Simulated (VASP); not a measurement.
H, 2 atoms in the cell. The structure is trigonal, space group R-3m (No. 166). The conventional cell has a = 2.162 Å, b = 2.162 Å, c = 5.060 Å, α = 90.00°, β = 90.00°, γ = 120.00°. Within 1.7 Å of H (site symmetry 3m) lie 4 H at 1.27 to 1.32 Å.  This cell differs from its parent crystal: equal xy, yz and zx shear strains of -3 %.

| Quantity | Value |
| --- | --- |
| Program | VASP 6.6.1 |
| Task | single point |
| Functional | PBE |
| Potentials or basis | VASP PAW PBE potentials, release 64 (H) |
| Cutoff | 520 eV |
| k mesh | 14 × 14 × 14 |
| Occupations | fermi-dirac, width 0.05 eV |
| Spin | no spin polarisation |
| Dipole correction | no |
| Further INCAR settings | ALGO = Normal; EDIFF = 1e-07; NBANDS = 8 |

Potentials or basis: VASP PAW PBE potentials, release 64 (H).

Run with:

```sh
$ cat potpaw_PBE.64/H/POTCAR > POTCAR
$ mpirun -np 1 vasp_std > vasp.out
```

Hardware: 1 thread of Intel(R) Xeon(R) Platinum 8375C CPU @ 2.90GHz (Ice Lake), with other jobs on the host.

Q: Estimate the wall time of this run.

A: Wall time 6.8 s on 1 thread of Intel(R) Xeon(R) Platinum 8375C CPU @ 2.90GHz (Ice Lake), with other jobs on the host, peak memory 0.11 GiB. Counts: scf iterations 10, k points 288.
